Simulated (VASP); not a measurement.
# AlN in VASP: notebook, part 2 of 2

VASP 6.6.1.

## 3. Single point, HSE06

File POSCAR:

```
AlN
1.0
    9.3892708692      0.0000000883      0.0000000000
   -4.6946355111      8.1313470516      0.0000000000
    0.0000000000      0.0000000000      5.0174032950
Al N
18 18
Direct
    0.2222792675      0.1110546307      0.4992814114
    0.1110546307      0.2222792675      0.9992814114
    0.2222792675      0.4443879641      0.4992814114
    0.1110546307      0.5556126009      0.9992814114
    0.2222792675      0.7777212974      0.4992814114
    0.1110546307      0.8889459342      0.9992814114
    0.5556126009      0.1110546307      0.4992814114
    0.4443879641      0.2222792675      0.9992814114
    0.5556126009      0.4443879641      0.4992814114
    0.4443879641      0.5556126009      0.9992814114
    0.5556126009      0.7777212974      0.4992814114
    0.4443879641      0.8889459342      0.9992814114
    0.8889459342      0.1110546307      0.4992814114
    0.7777212974      0.2222792675      0.9992814114
    0.8889459342      0.4443879641      0.4992814114
    0.7777212974      0.5556126009      0.9992814114
    0.8889459342      0.7777212974      0.4992814114
    0.7777212974      0.8889459342      0.9992814114
    0.2221135952      0.1112191732      0.8807185886
    0.1112191732      0.2221135952      0.3807185886
    0.2221135952      0.4445525065      0.8807185886
    0.1112191732      0.5554469286      0.3807185886
    0.2221135952      0.7778858399      0.8807185886
    0.1112191732      0.8887802619      0.3807185886
    0.5554469286      0.1112191732      0.8807185886
    0.4445525065      0.2221135952      0.3807185886
    0.5554469286      0.4445525065      0.8807185886
    0.4445525065      0.5554469286      0.3807185886
    0.5554469286      0.7778858399      0.8807185886
    0.4445525065      0.8887802619      0.3807185886
    0.8887802619      0.1112191732      0.8807185886
    0.7778858399      0.2221135952      0.3807185886
    0.8887802619      0.4445525065      0.8807185886
    0.7778858399      0.5554469286      0.3807185886
    0.8887802619      0.7778858399      0.8807185886
    0.7778858399      0.8887802619      0.3807185886
```

File INCAR.step1:

```
ALGO     = Normal         # electronic algorithm
EDIFF    = 1E-5           # SCF threshold, eV
ENCUT    = 520            # plane-wave cutoff, eV
GGA      = PE             # functional
ISIF     = 2              # what is computed and relaxed
ISMEAR   = -1             # smearing method
LASPH    = True           # aspherical terms in the spheres
LCHARG   = False          # write CHGCAR
LREAL    = Auto         
LUSENCCL = False        
LWAVE    = True           # write WAVECAR
NBANDS   = 96             # bands
NELM     = 60             # most SCF steps
PREC     = Accurate       # precision mode
SIGMA    = 0.01           # smearing width, eV
```

File INCAR.step2:

```
ALGO     = Normal         # electronic algorithm
EDIFF    = 1E-6           # SCF threshold, eV
ENCUT    = 520            # plane-wave cutoff, eV
GGA      = PE             # functional
HFSCREEN = 0.2079         # screening, 1/A
ISIF     = 2              # what is computed and relaxed
ISMEAR   = -1             # smearing method
ISTART   = 1            
LASPH    = True           # aspherical terms in the spheres
LCHARG   = False          # write CHGCAR
LHFCALC  = True           # exact exchange
LREAL    = Auto         
LUSENCCL = False        
LWAVE    = False          # write WAVECAR
NBANDS   = 96             # bands
NELM     = 60             # most SCF steps
PREC     = Accurate       # precision mode
PRECFOCK = Fast         
SIGMA    = 0.01           # smearing width, eV
```

File KPOINTS:

```
Automatic mesh
0
Gamma
  1 1 2
  0.25 0.25 0.25
```

Potentials or basis: VASP PAW PBE potentials, release 64 (Al, N).

Started as:

```bash
cat potpaw_PBE.64/Al/POTCAR potpaw_PBE.64/N/POTCAR > POTCAR
cp INCAR.step1 INCAR
mpirun -np 1 vasp_std > vasp.out
cp INCAR.step2 INCAR
mpirun -np 1 vasp_std > vasp.out
```

OUTCAR:

```text
EDIFF = 1E-6
   ENCUT = 520
   GGA = PE
   HFSCREEN = 0.2079
   ISIF = 2
   ISMEAR = -1
   ISTART = 1
   LASPH = True
   LHFCALC = True
   LREAL = Auto
   NELM = 60
   PREC = Accurate
   PRECFOCK = Fast

 ion  position               nearest neighbor table
   1  0.222  0.111  0.499-  20 1.90  26 1.90  24 1.90  19 1.91   6 3.09   6 3.09   8 3.09   8 3.09
                             2 3.09   2 3.09  17 3.13  13 3.13   5 3.13   9 3.13   7 3.13   3 3.13
   2  0.111  0.222  0.999-  19 1.90  21 1.90  31 1.90  20 1.91  13 3.09  13 3.09   3 3.09   3 3.09
                             1 3.09   1 3.09  18 3.13  14 3.13   6 3.13  10 3.13   8 3.13   4 3.13
   3  0.222  0.444  0.499-  22 1.90  28 1.90  20 1.90  21 1.91  10 3.09  10 3.09   2 3.09   2 3.09
                             4 3.09   4 3.09  15 3.13   5 3.13  11 3.13  13 3.13   9 3.13   1 3.13
   4  0.111  0.556  0.999-  21 1.90  23 1.90  33 1.90  22 1.91  15 3.09  15 3.09   5 3.09   5 3.09
                             3 3.09   3 3.09  16 3.13   6 3.13  14 3.13  12 3.13  10 3.13   2 3.13
   5  0.222  0.778  0.499-  24 1.90  30 1.90  22 1.90  23 1.91   4 3.09   4 3.09  12 3.09  12 3.09
                             6 3.09   6 3.09  15 3.13  17 3.13   3 3.13   1 3.13   7 3.13  11 3.13
   6  0.111  0.889  0.999-  23 1.90  19 1.90  35 1.90  24 1.91  17 3.09  17 3.09   1 3.09   1 3.09
                             5 3.09   5 3.09  16 3.13  18 3.13   2 3.13   4 3.13   8 3.13  12 3.13
[... 596 lines left out ...]
 [bands above 84 left out]

------------------------ aborting loop because EDIFF is reached ----------------------------------------

  FORCE on cell =-STRESS in cart. coord.  units (eV):
  Direction    XX          YY          ZZ          XY          YZ          ZX
  --------------------------------------------------------------------------------------
  -------------------------------------------------------------------------------------
  Total      -13.7167851    -13.3956928    -11.7084329      0.2780741      0.0000000     -0.0000000
  in kB      -57.3706193    -56.0276467    -48.9706619      1.1630483      0.0000000     -0.0000000
  external PRESSURE =     -54.1229760 kB  Pullay stress =       0.0000000 kB

 VOLUME and BASIS-vectors are now :
 -----------------------------------------------------------------------------
  energy-cutoff  :      520.00
  volume of cell :      383.07
      direct lattice vectors                 reciprocal lattice vectors
     9.389270869  0.000000088  0.000000000     0.106504542  0.061490427 -0.000000000
    -4.694635511  8.131347052  0.000000000    -0.000000001  0.122980853  0.000000000
     0.000000000  0.000000000  5.017403295     0.000000000 -0.000000000  0.199306283

 POSITION                                       TOTAL-FORCE (eV/Angst)
 -----------------------------------------------------------------------------------
      1.56568      0.90302      2.50510         0.004546     -0.002624      0.017710
     -0.00080      1.80743      5.01380        -0.004546      0.002624      0.017710
      0.00080      3.61347      2.50510         0.004546     -0.002624      0.017710
     -1.56568      4.51788      5.01380        -0.004546      0.002624      0.017710
     -1.56408      6.32392      2.50510         0.004546     -0.002624      0.017710
     -3.13056      7.22833      5.01380        -0.004546      0.002624      0.017710
[... 28 lines left out ...]
      4.69311      6.32526      4.41892         0.015580     -0.008995     -0.017710
      3.13128      7.22698      1.91022        -0.015580      0.008995     -0.017710
 -----------------------------------------------------------------------------------
    total drift:                                0.024013      0.041610      0.045212

  FREE ENERGIE OF THE ION-ELECTRON SYSTEM (eV)
  ---------------------------------------------------
  free  energy   TOTEN  =      -314.4474618371 eV

  energy  without entropy=     -314.4474618371  energy(sigma->0) =     -314.44746184
```

OUTCAR.step1:

```text
EDIFF = 1E-5
   ENCUT = 520
   GGA = PE
   ISIF = 2
[... 634 lines left out ...]
     -1.56408      6.32392      2.50510         0.005004     -0.002889      0.016517
     -3.13056      7.22833      5.01380        -0.005004      0.002889      0.016517
[... 28 lines left out ...]
      4.69311      6.32526      4.41892         0.014955     -0.008634     -0.016517
      3.13128      7.22698      1.91022        -0.014955      0.008634     -0.016517
 -----------------------------------------------------------------------------------
    total drift:                                0.034703      0.041700      0.013601

  FREE ENERGIE OF THE ION-ELECTRON SYSTEM (eV)
  ---------------------------------------------------
  free  energy   TOTEN  =      -268.5685205405 eV

  energy  without entropy=     -268.5685205405  energy(sigma->0) =     -268.56852054
```

It took 25 min on 1 × NVIDIA H100 80GB with 1 thread of AMD EPYC 7R13 (Zen 3), shared host; peak memory 1.4 GiB.

What came out:

| Quantity | Value |
| --- | --- |
| Free energy | -314.4475 eV |
| Pressure | -5.4 GPa |
| Largest force | 0.025 eV/Å |
| Band gap on the k mesh | 6.78 eV |

Forces on the atoms (eV/Å):
```
Al   0.005 -0.003  0.018
Al  -0.005  0.003  0.018
Al   0.005 -0.003  0.018
Al  -0.005  0.003  0.018
Al   0.005 -0.003  0.018
Al  -0.005  0.003  0.018
Al   0.005 -0.003  0.018
Al  -0.005  0.003  0.018
Al   0.005 -0.003  0.018
Al  -0.005  0.003  0.018
Al   0.005 -0.003  0.018
Al  -0.005  0.003  0.018
Al   0.005 -0.003  0.018
Al  -0.005  0.003  0.018
Al   0.005 -0.003  0.018
Al  -0.005  0.003  0.018
Al   0.005 -0.003  0.018
Al  -0.005  0.003  0.018
N    0.016 -0.009 -0.018
N   -0.016  0.009 -0.018
N    0.016 -0.009 -0.018
N   -0.016  0.009 -0.018
N    0.016 -0.009 -0.018
N   -0.016  0.009 -0.018
N    0.016 -0.009 -0.018
N   -0.016  0.009 -0.018
N    0.016 -0.009 -0.018
N   -0.016  0.009 -0.018
N    0.016 -0.009 -0.018
N   -0.016  0.009 -0.018
N    0.016 -0.009 -0.018
N   -0.016  0.009 -0.018
N    0.016 -0.009 -0.018
N   -0.016  0.009 -0.018
N    0.016 -0.009 -0.018
N   -0.016  0.009 -0.018
```

Levels at points of the mesh, in eV from the valence-band top:
```csv
k point,band 68,band 69,band 70,band 71,band 72,band 73,band 74,band 75,band 76,band 77
"(0.25, 0.25, 0.12)",-0.36,-0.15,-0.14,-0.14,0.00,6.89,7.10,7.14,7.14,7.43
```

Caveat: the cell stands under tension; the PAW data sets were made with another functional, which shifts forces and pressure a little; a shifted mesh leaves out Γ, where band edges can lie. A k mesh can miss the band edges.
